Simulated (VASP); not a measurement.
A run of VASP 6.6.1 is set up as follows.

INCAR

```
SYSTEM = Sb
PREC     = Accurate       ! precision mode
ENCUT    = 520            ! plane-wave cutoff, eV
EDIFF    = 1E-6           ! SCF threshold, eV
ISMEAR   = 0              ! smearing method
SIGMA    = 0.1            ! smearing width, eV
LREAL    = .FALSE.        ! projectors in reciprocal space
LASPH    = .TRUE.         ! aspherical terms in the spheres
NELM     = 60             ! most SCF steps
ALGO     = Normal         ! electronic algorithm
ISIF     = 2              ! what is computed and relaxed
LWAVE    = .FALSE.        ! write WAVECAR
LCHARG   = .FALSE.        ! write CHGCAR
GGA      = PE             ! functional
NBANDS   = 24             ! bands
```

File KPOINTS:

```
regular mesh
0
G
  6 6 6
  0 0 0
```

File POSCAR:

```
Sb
1.0
    5.6352480262      3.2535119649      1.9310961179
   -5.6352480262      3.2535119649      1.9310961179
    0.0000000000     -6.5070239298      1.9310961179
Sb
6
Direct
    0.4343718521      0.2630538564      0.9830772508
    0.9830772508      0.4343718521      0.2630538564
    0.2630538564      0.9830772508      0.4343718521
    0.5656281479      0.7369461436      0.0169227492
    0.0169227492      0.5656281479      0.7369461436
    0.7369461436      0.0169227492      0.5656281479
```

Potentials or basis: VASP PAW PBE potentials, release 64 (Sb).

Command:

```console
$ cat potpaw_PBE.64/Sb/POTCAR > POTCAR
$ mpirun -np 1 vasp_std > vasp.out
```

Problem. Estimate the largest force.

Solution. 0.071 eV/Å.

Problem. Estimate the pressure.

Solution. 0.1 GPa.

Forces in eV/Å, atoms in the order of the input:
```
Sb   0.011 -0.070  0.005
Sb   0.055  0.045  0.005
Sb  -0.066  0.026  0.005
Sb  -0.011  0.070 -0.005
Sb  -0.055 -0.045 -0.005
Sb   0.066 -0.026 -0.005
```

Time and hardware: a run of the PBE single point behind this (6 atoms in its input) needed 2.5 min (wall time) on one MPI rank of Intel Xeon Platinum 8488C (Sapphire Rapids). The host was shared with other jobs.
